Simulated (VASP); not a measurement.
# Be (P6_3/mmc) in VASP: further runs

The runs below take Be through single point, with r2SCAN.

Everything below comes from runs of VASP 6.6.1. Logs are shortened: lines on timing, memory, paths and dates and some standing lists are left out, and cuts for length are marked.

## Step 1: The cell of the first run

Symmetry: P6_3/mmc, No. 194, hexagonal system. Conventional cell: a = 2.265 Å, b = 2.265 Å, c = 3.561 Å, α = 90.00°, β = 90.00°, γ = 120.00°. Within 2.9 Å of Be (site symmetry -6m2) lie 12 Be at 2.21 to 2.26 Å.

## Step 2: Single point, r2SCAN

POSCAR reads:

```
Be
1.0
    2.2645998697      0.0000000000      0.0000000000
   -1.1322999349      1.9612010165      0.0000000000
    0.0000000000      0.0000000000      3.5612588026
Be
2
Direct
    0.3333333333      0.6666666667      0.2500000000
    0.6666666667      0.3333333333      0.7500000000
```

INCAR.step1 reads:

```
ALGO = Normal
EDIFF = 1E-4
ENCUT = 520
GGA = PE
ISMEAR = 0
LASPH = True
LCHARG = False
LREAL = False
LWAVE = True
NBANDS = 9
NELM = 80
PREC = Accurate
SIGMA = 0.01
```

INCAR.step2 reads:

```
ALGO = Normal
EDIFF = 1E-7
ENCUT = 520
ISIF = 2
ISMEAR = 0
ISTART = 1
LASPH = True
LCHARG = False
LMIXTAU = True
LREAL = False
LWAVE = False
METAGGA = R2SCAN
NBANDS = 9
NELM = 80
PREC = Accurate
SIGMA = 0.01
```

KPOINTS reads:

```
k-points
0
Gamma
  16 16 9
```

Potentials or basis: VASP PAW PBE potentials, release 64 (Be).

Launch:

```console
$ cat potpaw_PBE.64/Be/POTCAR > POTCAR
$ cp INCAR.step1 INCAR
$ mpirun -np 1 vasp_std > vasp.out
$ cp INCAR.step2 INCAR
$ mpirun -np 1 vasp_std > vasp.out
```

OUTCAR:

```text
EDIFF = 1E-7
   ENCUT = 520
   ISIF = 2
   ISMEAR = 0
   ISTART = 1
   LASPH = True
   LREAL = False
   METAGGA = R2SCAN
   NELM = 80
   PREC = Accurate

 ion  position               nearest neighbor table
   1  0.333  0.667  0.250-   2 2.21   2 2.21   2 2.21   2 2.21   2 2.21   2 2.21
   2  0.667  0.333  0.750-   1 2.21   1 2.21   1 2.21   1 2.21   1 2.21   1 2.21

  LATTYP: Found a hexagonal cell.
 ALAT       =     2.2645998697
 C/A-ratio  =     1.5725775004

  Lattice vectors:

 A1 = (   2.2645998697,   0.0000000000,   0.0000000000)
 A2 = (  -1.1322999349,   1.9612010165,   0.0000000000)
 A3 = (   0.0000000000,   0.0000000000,   3.5612588026)

Analysis of symmetry for initial positions (statically):
=====================================================================
 Subroutine PRICEL returns:
 Original cell was already a primitive cell.

 Routine SETGRP: Setting up the symmetry group for a
 hexagonal supercell.

 Subroutine GETGRP returns: Found 24 space group operations
 (whereof 12 operations were pure point group operations)
 out of a pool of 24 trial point group operations.

The static configuration has the point symmetry D_3d.
 The point group associated with its full space group is D_6h.

Analysis of symmetry for dynamics (positions and initial velocities):
=====================================================================
 Subroutine PRICEL returns:
 Original cell was already a primitive cell.

 Routine SETGRP: Setting up the symmetry group for a
 hexagonal supercell.

 Subroutine GETGRP returns: Found 24 space group operations
 (whereof 12 operations were pure point group operations)
 out of a pool of 24 trial point group operations.

The dynamic configuration has the point symmetry D_3d.
 The point group associated with its full space group is D_6h.

 Subroutine INISYM returns: Found 24 space group operations
 (whereof 12 operations are pure point group operations),
 and found     1 'primitive' translations

----------------------------------------------------------------------------------------

                                     Primitive cell

  volume of cell :      15.8167

  direct lattice vectors                    reciprocal lattice vectors
     2.264599870  0.000000000  0.000000000     0.441579112  0.254945819  0.000000000
    -1.132299935  1.961201017  0.000000000     0.000000000  0.509891639  0.000000000
     0.000000000  0.000000000  3.561258803     0.000000000  0.000000000  0.280799587

  length of vectors
     2.264599870  2.264599870  3.561258803     0.509891639  0.509891639  0.280799587

  position of ions in fractional coordinates (direct lattice)
     0.333333333  0.666666667  0.250000000
     0.666666667  0.333333333  0.750000000

  ion indices of the primitive-cell ions
   primitive index   ion index
                 1           1
                 2           2

----------------------------------------------------------------------------------------

 KPOINTS: k-points

Automatic generation of k-mesh.
 Grid dimensions read from file:
 generate k-points for:   16   16    9

 Generating k-lattice:

  Cartesian coordinates                     Fractional coordinates (reciprocal lattice)
     0.027598695  0.015934114  0.000000000     0.062500000  0.000000000  0.000000000
     0.000000000  0.031868227  0.000000000     0.000000000  0.062500000  0.000000000
     0.000000000  0.000000000  0.031199954     0.000000000  0.000000000  0.111111111

  Length of vectors
     0.031868227  0.031868227  0.031199954

  Shift w.r.t. Gamma in fractional coordinates (k-lattice)
     0.000000000  0.000000000  0.000000000

 Subroutine IBZKPT returns following result:
 ===========================================

 Found    150 irreducible k-points:

 Following reciprocal coordinates:
            Coordinates               Weight
  0.000000  0.000000  0.000000      1.000000
  0.062500 -0.000000  0.000000      6.000000
  0.125000 -0.000000  0.000000      6.000000
  0.187500  0.000000  0.000000      6.000000
  0.250000 -0.000000  0.000000      6.000000
  0.312500  0.000000  0.000000      6.000000
[... 16 lines left out ...]
  0.187500  0.187500  0.000000      6.000000
  0.250000  0.187500  0.000000     12.000000
 [... further k-points ...]
   k-points           NKPTS =    150   k-points in BZ     NKDIM =    150   number of bands    NBANDS=      9
   number of dos      NEDOS =    301   number of ions     NIONS =      2
   total plane-waves  NPLWV =   9072
   dimension x,y,z NGX =    18 NGY =   18 NGZ =   28
   dimension x,y,z NGXF=    36 NGYF=   36 NGZF=   56
   ions per type =               2
   NGX,Y,Z   is equivalent  to a cutoff of  13.21, 13.21, 13.07 a.u.
   NGXF,Y,Z  is equivalent  to a cutoff of  26.43, 26.43, 26.14 a.u.
 SYSTEM =  unknown system
   PREC   = accura    normal or accurate (medium, high low for compatibility)
   ISTART =      1    job   : 0-new  1-cont  2-samecut
   ICHARG =      0    charge: 1-file 2-atom 10-const
[... 59 lines left out ...]
 fundamental gap:      0.0649335884
 Fermi energy:         7.1214642959

 k-point     1 :       0.0000    0.0000    0.0000
  band No.  band energies     occupation
      1      -5.1129      2.00000
      2       2.3881      2.00000
      3       8.2096      0.00000
      4      24.4286      0.00000
      5      24.4286      0.00000
      6      27.4685      0.00000
      7      27.4685      0.00000
      8      29.8349      0.00000
      9      35.5739      0.00000

 k-point     2 :       0.0625   -0.0000    0.0000
  band No.  band energies     occupation
      1      -4.9916      2.00000
      2       2.5446      2.00000
      3       8.2505      0.00000
      4      23.3804      0.00000
      5      23.6636      0.00000
      6      27.4783      0.00000
      7      27.9001      0.00000
      8      29.5956      0.00000
      9      33.8602      0.00000

 k-point     3 :       0.1250   -0.0000    0.0000
  band No.  band energies     occupation
      1      -4.6275      2.00000
      2       3.0136      2.00000
      3       8.3624      0.00000
      4      20.9789      0.00000
      5      22.2498      0.00000
      6      27.3982      0.00000
      7      28.2128      0.00000
      8      28.7140      0.00000
      9      31.2349      0.00000

 k-point     4 :       0.1875    0.0000    0.0000
  band No.  band energies     occupation
      1      -4.0205      2.00000
      2       3.7934      2.00000
      3       8.4975      0.00000
      4      18.2197      0.00000
      5      20.8373      0.00000
      6      26.8292      0.00000
      7      26.8581      0.00000
      8      27.8913      0.00000
      9      28.8688      0.00000

 k-point     5 :       0.2500   -0.0000    0.0000
  band No.  band energies     occupation
      1      -3.1713      2.00000
      2       4.8799      2.00000
      3       8.5029      0.00000
      4      15.7200      0.00000
      5      19.6036      0.00000
      6      24.1423      0.00000
      7      24.7974      0.00000
      8      27.2381      0.00000
      9      28.0943      0.00000

 k-point     6 :       0.3125    0.0000    0.0000
  band No.  band energies     occupation
      1      -2.0845      2.00000
      2       6.2649      2.00000
      3       7.9976      0.00000
      4      14.0568      0.00000
      5      18.6123      0.00000
      6      21.1105      0.00000
      7      22.3762      0.00000
      8      26.5590      0.00000
      9      27.9813      0.00000
[... 169 lines left out ...]
 k-point    21 :       0.3750    0.1250    0.0000
  band No.  band energies     occupation
      1       1.0931      2.00000
      2       5.3176      2.00000
      3      10.2301      0.00000
      4      12.6442      0.00000
      5      14.7764      0.00000
      6      15.8219      0.00000
      7      20.8918      0.00000
      8      24.6574      0.00000
      9      26.4285      0.00000

 k-point    22 :       0.4375    0.1250    0.0000
  band No.  band energies     occupation
      1       2.1688      2.00000
      2       4.0988      2.00000
      3      11.5196      0.00000
      4      12.8954      0.00000
      5      14.2700      0.00000
      6      14.3796      0.00000
      7      20.5396      0.00000
      8      24.5561      0.00000
      9      26.2476      0.00000

 k-point    23 :       0.1875    0.1875    0.0000
  band No.  band energies     occupation
      1      -1.8286      2.00000
      2       6.5745      2.00000
      3       8.6824      0.00000
      4      12.9844      0.00000
      5      16.1860      0.00000
      6      22.1213      0.00000
      7      24.1976      0.00000
      8      24.9115      0.00000
      9      26.8950      0.00000

 k-point    24 :       0.2500    0.1875    0.0000
  band No.  band energies     occupation
      1      -0.6134      2.00000
      2       8.0922      0.00000
      3       8.2286      0.00000
      4      11.2044      0.00000
      5      15.3037      0.00000
      6      19.8684      0.00000
      7      22.9485      0.00000
      8      24.2571      0.00000
      9      25.0126      0.00000

 [... further k-points ...]

------------------------ aborting loop because EDIFF is reached ----------------------------------------

  FORCE on cell =-STRESS in cart. coord.  units (eV):
  Direction    XX          YY          ZZ          XY          YZ          ZX
  --------------------------------------------------------------------------------------
  -------------------------------------------------------------------------------------
  Total        0.0321039      0.0321039     -0.0031525     -0.0000000      0.0000000     -0.0000000
  in kB        3.2520034      3.2520034     -0.3193402     -0.0000000      0.0000000     -0.0000000
  external PRESSURE =       2.0615556 kB  Pullay stress =       0.0000000 kB

 VOLUME and BASIS-vectors are now :
 -----------------------------------------------------------------------------
  energy-cutoff  :      520.00
  volume of cell :       15.82
      direct lattice vectors                 reciprocal lattice vectors
     2.264599870  0.000000000  0.000000000     0.441579112  0.254945819  0.000000000
    -1.132299935  1.961201017  0.000000000     0.000000000  0.509891639  0.000000000
     0.000000000  0.000000000  3.561258803     0.000000000  0.000000000  0.280799587

 POSITION                                       TOTAL-FORCE (eV/Angst)
 -----------------------------------------------------------------------------------
     -0.00000      1.30747      0.89031        -0.000000     -0.000000      0.000000
      1.13230      0.65373      2.67094         0.000000      0.000000      0.000000
 -----------------------------------------------------------------------------------
    total drift:                                0.000000     -0.000000      0.000000

  FREE ENERGIE OF THE ION-ELECTRON SYSTEM (eV)
  ---------------------------------------------------
  free  energy   TOTEN  =        -8.6860037206 eV

  energy  without entropy=       -8.6860037190  energy(sigma->0) =       -8.68600372
```

Wall time 60 s (1 thread of Intel Xeon 8481C, shared host); peak memory 0.13 GiB.

What came out:

```
Free energy            : -8.6860 eV
Pressure               : 0.2 GPa
Band gap on the k mesh : zero (bands 2 and 3 overlap by 1.70 eV)
```

Stress tensor (GPa, compression positive):
```
 0.33  0.00  0.00
 0.00  0.33  0.00
 0.00  0.00 -0.03
```

Caveat: the PAW data sets were made with another functional, which shifts forces and pressure a little.

## Step 3: Single point, r2SCAN

POSCAR is that of step 2.

INCAR.step1 reads:

```
SYSTEM = Be
PREC = Accurate ; ENCUT = 520
ISMEAR = 0 ; SIGMA = 0.03
LREAL = .False. ; LASPH = .True.
NELM = 100 ; NBANDS = 9
GGA = PE ; ALGO = Normal
EDIFF = 1E-4 ; LWAVE = .True.
LCHARG = .False.
```

INCAR.step2 reads:

```
SYSTEM = Be
PREC = Accurate ; ENCUT = 520
EDIFF = 1E-6 ; ISMEAR = 0
SIGMA = 0.03 ; LREAL = .False.
LASPH = .True. ; NELM = 100
ALGO = Normal ; ISIF = 2
LWAVE = .False. ; LCHARG = .False.
METAGGA = R2SCAN ; LMIXTAU = .True.
NBANDS = 9 ; ISTART = 1
```

KPOINTS reads:

```
regular mesh
0
Gamma
  16 16 9
  0 0 0
```

Potentials or basis: VASP PAW PBE potentials, release 64 (Be).

Launch:

```console
$ cat potpaw_PBE.64/Be/POTCAR > POTCAR
$ cp INCAR.step1 INCAR
$ mpirun -np 1 vasp_std > vasp.out
$ cp INCAR.step2 INCAR
$ mpirun -np 1 vasp_std > vasp.out
```

Wall time 28 s (1 thread of Intel Xeon 8481C, shared host); peak memory 0.14 GiB.

It converged, with:

- Free energy: -8.6860 eV
- Pressure: 0.2 GPa
- Band gap on the k mesh: zero (bands 2 and 3 overlap by 1.70 eV)

Stress tensor (GPa, compression positive):
```
 0.32  0.00  0.00
 0.00  0.32  0.00
 0.00  0.00 -0.01
```

Levels at points of the mesh, in eV from the Fermi level:
| k point | band 1 | band 2 | band 3 | band 4 | band 5 | band 6 | band 7 |
| --- | --- | --- | --- | --- | --- | --- | --- |
| (0.00, 0.00, 0.00) | -12.23 | -4.73 | 1.09 | 17.31 | 17.31 | 20.35 | 20.35 |
| (0.50, 0.00, 0.00) | -5.40 | -3.37 | 3.94 | 6.79 | 7.23 | 10.19 | 10.61 |

Caveat: the PAW data sets were made with another functional, which shifts forces and pressure a little.

## Step 4: Single point, r2SCAN

POSCAR is that of step 3.

INCAR.step1 reads:

```
SYSTEM = Be
PREC = Accurate ; ENCUT = 520
ISMEAR = 0 ; SIGMA = 0.3
LREAL = .False. ; LASPH = .True.
NELM = 60 ; NBANDS = 9
GGA = PE ; ALGO = Normal
EDIFF = 1E-4 ; LWAVE = .True.
LCHARG = .False.
```

INCAR.step2 reads:

```
SYSTEM = Be
PREC = Accurate ; ENCUT = 520
EDIFF = 1E-6 ; ISMEAR = 0
SIGMA = 0.3 ; LREAL = .False.
LASPH = .True. ; NELM = 60
ALGO = Normal ; ISIF = 2
LWAVE = .False. ; LCHARG = .True.
METAGGA = R2SCAN ; LMIXTAU = .True.
LELF = .True. ; LVHAR = .True.
NBANDS = 9 ; ISTART = 1
```

KPOINTS reads:

```
Automatic mesh
0
Gamma
  16 16 9
  0 0 0
```

Launch:

```console
$ cat potpaw_PBE.64/Be/POTCAR > POTCAR
$ cp INCAR.step1 INCAR
$ mpirun -np 1 vasp_std > vasp.out
$ cp INCAR.step2 INCAR
$ mpirun -np 1 vasp_std > vasp.out
```

Wall time 61 s (1 thread of Intel Xeon 8481C, shared host); peak memory 0.14 GiB.

The run converged. Its results:

| Quantity | Value |
| --- | --- |
| Free energy | -8.6882 eV |
| Pressure | 0.2 GPa |
| Band gap on the k mesh | zero (bands 2 and 3 overlap by 1.70 eV) |

Stress tensor (GPa, compression positive):
```
0.15 0.00 0.00
0.00 0.15 0.00
0.00 0.00 0.28
```

Levels at points of the mesh, in eV from the Fermi level:
```
           k point  band 1  band 2  band 3  band 4  band 5  band 6
(0.00, 0.00, 0.00)  -12.18   -4.68    1.14   17.36   17.36   20.40
(0.50, 0.00, 0.00)   -5.35   -3.32    3.99    6.84    7.28   10.24
```

Caveat: so wide a smearing shifts energies and pressures; the PAW data sets were made with another functional, which shifts forces and pressure a little.

## Step 5: Single point, r2SCAN

POSCAR is that of step 4.

INCAR.step1 reads:

```
PREC     = Accurate       # precision mode
ENCUT    = 520            # plane-wave cutoff, eV
ISMEAR   = -1             # smearing method
SIGMA    = 0.6            # smearing width, eV
LREAL    = False          # projectors in reciprocal space
LASPH    = True           # aspherical terms in the spheres
NELM     = 80             # most SCF steps
NBANDS   = 9              # bands
GGA      = PE             # functional
ALGO     = Normal         # electronic algorithm
EDIFF    = 1E-4           # SCF threshold, eV
LWAVE    = True           # write WAVECAR
LCHARG   = False          # write CHGCAR
```

INCAR.step2 reads:

```
PREC     = Accurate       # precision mode
ENCUT    = 520            # plane-wave cutoff, eV
EDIFF    = 1E-6           # SCF threshold, eV
ISMEAR   = -1             # smearing method
SIGMA    = 0.6            # smearing width, eV
LREAL    = False          # projectors in reciprocal space
LASPH    = True           # aspherical terms in the spheres
NELM     = 80             # most SCF steps
ALGO     = Normal         # electronic algorithm
ISIF     = 2              # what is computed and relaxed
LWAVE    = False          # write WAVECAR
LCHARG   = False          # write CHGCAR
METAGGA  = R2SCAN         # meta-GGA
LMIXTAU  = True         
NBANDS   = 9              # bands
ISTART   = 1
```

KPOINTS reads:

```
Automatic mesh
0
Gamma
  16 16 9
```

Launch:

```console
$ cat potpaw_PBE.64/Be/POTCAR > POTCAR
$ cp INCAR.step1 INCAR
$ mpirun -np 1 vasp_std > vasp.out
$ cp INCAR.step2 INCAR
$ mpirun -np 1 vasp_std > vasp.out
```

Run time: 46 s. Hardware: 1 thread of Intel Xeon 8481C, shared host; peak memory 0.14 GiB.

Results (log left out):

```yaml
Free_energy: -8.8000 eV
Pressure: 1.8 GPa
Band_gap_on_the_k_mesh: zero (bands 2 and 3 overlap by 1.70 eV)
```

Stress tensor (GPa, compression positive):
```
1.19 0.00 0.00
0.00 1.19 0.00
0.00 0.00 3.09
```

Levels at points of the mesh, in eV from the Fermi level:
```tsv
k point	band 1	band 2	band 3	band 4	band 5
(0.00, 0.00, 0.00)	-12.23	-4.73	1.09	17.32	17.32
(0.50, 0.00, 0.00)	-5.39	-3.37	3.94	6.79	7.24
```

Caveat: so wide a smearing shifts energies and pressures; the PAW data sets were made with another functional, which shifts forces and pressure a little.

## Step 6: Single point, r2SCAN

POSCAR is that of step 5.

INCAR.step1 reads:

```
PREC     = Accurate       # precision mode
ENCUT    = 520            # plane-wave cutoff, eV
ISMEAR   = 0              # smearing method
SIGMA    = 0.6            # smearing width, eV
LREAL    = F              # projectors in reciprocal space
LASPH    = T              # aspherical terms in the spheres
NELM     = 100            # most SCF steps
NBANDS   = 9              # bands
GGA      = PE             # functional
ALGO     = Normal         # electronic algorithm
EDIFF    = 1E-4           # SCF threshold, eV
LWAVE    = T              # write WAVECAR
LCHARG   = F              # write CHGCAR
```

INCAR.step2 reads:

```
PREC     = Accurate       # precision mode
ENCUT    = 520            # plane-wave cutoff, eV
EDIFF    = 1E-6           # SCF threshold, eV
ISMEAR   = 0              # smearing method
SIGMA    = 0.6            # smearing width, eV
LREAL    = F              # projectors in reciprocal space
LASPH    = T              # aspherical terms in the spheres
NELM     = 100            # most SCF steps
ALGO     = Normal         # electronic algorithm
ISIF     = 2              # what is computed and relaxed
LWAVE    = F              # write WAVECAR
LCHARG   = F              # write CHGCAR
METAGGA  = R2SCAN         # meta-GGA
LMIXTAU  = T            
NBANDS   = 9              # bands
ISTART   = 1
```

KPOINTS is that of step 5.

Potentials or basis: VASP PAW PBE potentials, release 64 (Be).

Launch:

```console
$ cat potpaw_PBE.64/Be/POTCAR > POTCAR
$ cp INCAR.step1 INCAR
$ mpirun -np 1 vasp_std > vasp.out
$ cp INCAR.step2 INCAR
$ mpirun -np 1 vasp_std > vasp.out
```

It took 25 s on 1 thread of Intel Xeon 8481C, shared host; peak memory 0.14 GiB.

Results (log left out):

```yaml
Free_energy: -8.6949 eV
Pressure: 0.2 GPa
Band_gap_on_the_k_mesh: zero (bands 2 and 3 overlap by 1.70 eV)
```

Stress tensor (GPa, compression positive):
```
0.11 0.00 0.00
0.00 0.11 0.00
0.00 0.00 0.50
```

Levels at points of the mesh, in eV from the Fermi level:
| k point | band 1 | band 2 | band 3 | band 4 | band 5 |
| --- | --- | --- | --- | --- | --- |
| (0.00, 0.00, 0.00) | -12.26 | -4.76 | 1.07 | 17.29 | 17.29 |
| (0.50, 0.00, 0.00) | -5.42 | -3.39 | 3.91 | 6.77 | 7.20 |

Caveat: so wide a smearing shifts energies and pressures; the PAW data sets were made with another functional, which shifts forces and pressure a little.

## Step 7: Summary

| smearing | gap on the mesh (eV) | pressure (GPa) |
| --- | --- | --- |
| gaussian 0.01 eV | none | 0.2 |
| gaussian 0.03 eV | none | 0.2 |
| gaussian 0.3 eV | none | 0.2 |
| fermi-dirac 0.6 eV | none | 1.8 |
| gaussian 0.6 eV | none | 0.2 |

Alike in all rows: task single point; level r2SCAN; potentials or basis VASP PAW PBE potentials, release 64 (Be); no spin polarisation; cell as given; k mesh 16 × 16 × 9; cutoff (eV) 520.

Caveats: the PAW data sets were made with another functional, which shifts forces and pressure a little; so wide a smearing shifts energies and pressures (at least some runs).

Total energies depend on the potentials used, so only differences within one code and one set of settings carry meaning.

The gap in the log of VASP goes by the Fermi energy; the results here count the filled bands.